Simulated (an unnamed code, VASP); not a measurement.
**MgZn3O4 in VASP and in the unnamed code**

File INCAR:

```
ALGO = Normal
EDIFF = 1E-6
ENCUT = 840
GGA = PE
GGA_COMPAT = F
ISIF = 2
ISMEAR = 0
LASPH = T
LCHARG = F
LREAL = F
LWAVE = F
NBANDS = 45
NELM = 120
PREC = Accurate
SIGMA = 0.1
```

The input KPOINTS:

```
k-points
0
Gamma
  4 4 4
```

The input POSCAR:

```
MgZn3O4
1.0
    4.5982569100      0.0000000000      0.0000000000
    0.0000000000      4.5982569100      0.0000000000
    0.0000000000      0.0000000000      4.5982569100
Mg Zn O
1 3 4
Direct
    0.0000000000      0.0000000000      0.0000000000
    0.5000000000      0.0000000000      0.5000000000
    0.5000000000      0.5000000000      0.0000000000
    0.0000000000      0.5000000000      0.5000000000
    0.2500000000      0.7500000000      0.7500000000
    0.2500000000      0.2500000000      0.2500000000
    0.7500000000      0.7500000000      0.2500000000
    0.7500000000      0.2500000000      0.7500000000
```

Input for the unnamed code:

```yaml
crystal:
  lattice:
    - [4.59825691, 0.0, 0.0]
    - [0.0, 4.59825691, 0.0]
    - [0.0, 0.0, 4.59825691]
  atoms:
    - { symbol: Mg, position: [0.0, 0.0, 0.0] }
    - { symbol: Zn, position: [0.5, 0.0, 0.5] }
    - { symbol: Zn, position: [0.5, 0.5, 0.0] }
    - { symbol: Zn, position: [0.0, 0.5, 0.5] }
    - { symbol: O, position: [0.25, 0.75, 0.75] }
    - { symbol: O, position: [0.25, 0.25, 0.25] }
    - { symbol: O, position: [0.75, 0.75, 0.25] }
    - { symbol: O, position: [0.75, 0.25, 0.75] }
basis:
  ecutwfc: 420
kpoints:
  mp_grid: { grid: [4, 4, 4] }
hamiltonian:
  xc: pbe
scf:
  occupations: { method: gaussian, width: 0.1 }
  lower_state_search: "off"
output:
  forces: true
  stress: true
  eigenvalues: true
```

Alike in both runs: task single point; functional PBE; k mesh 4 × 4 × 4; occupations gaussian, width 0.1 eV; no spin polarisation.

|  | VASP | unnamed code |
| --- | --- | --- |
| version | VASP 6.6.1 | unnamed code |
| potentials or method | VASP PAW PBE potentials, release 64 (Mg_sv, Zn, O), cutoff 840 eV | scalar-relativistic, plane waves, PAW |
| valence electrons in the cell | 70 | 70 |

|  | VASP | unnamed code | unnamed code less VASP |
| --- | --- | --- | --- |
| gap on the k mesh at the Fermi level (eV) | 1.28 | 1.29 | +0.008 |
| least direct gap on the mesh (eV) | 1.28 | 1.29 | +0.008 |
| pressure (GPa) | 2.1 | 1.3 | -0.74 |

The functional is the same, so the differences come from potentials, cutoffs and numerics.

Run times:

- unnamed code: 1.9 s of wall time on 1 thread of an Intel Xeon 6975P-C (Granite Rapids), started by `dft run input.yaml --threads 1 --pin off --max-ram 2560MiB --backend cpu --events-out ev --progress --plain --runs-dir out`.

Each time is that of a single run on a host shared with other jobs, which can slow it. A time includes anything else that the run computed. The unnamed code was a development build.
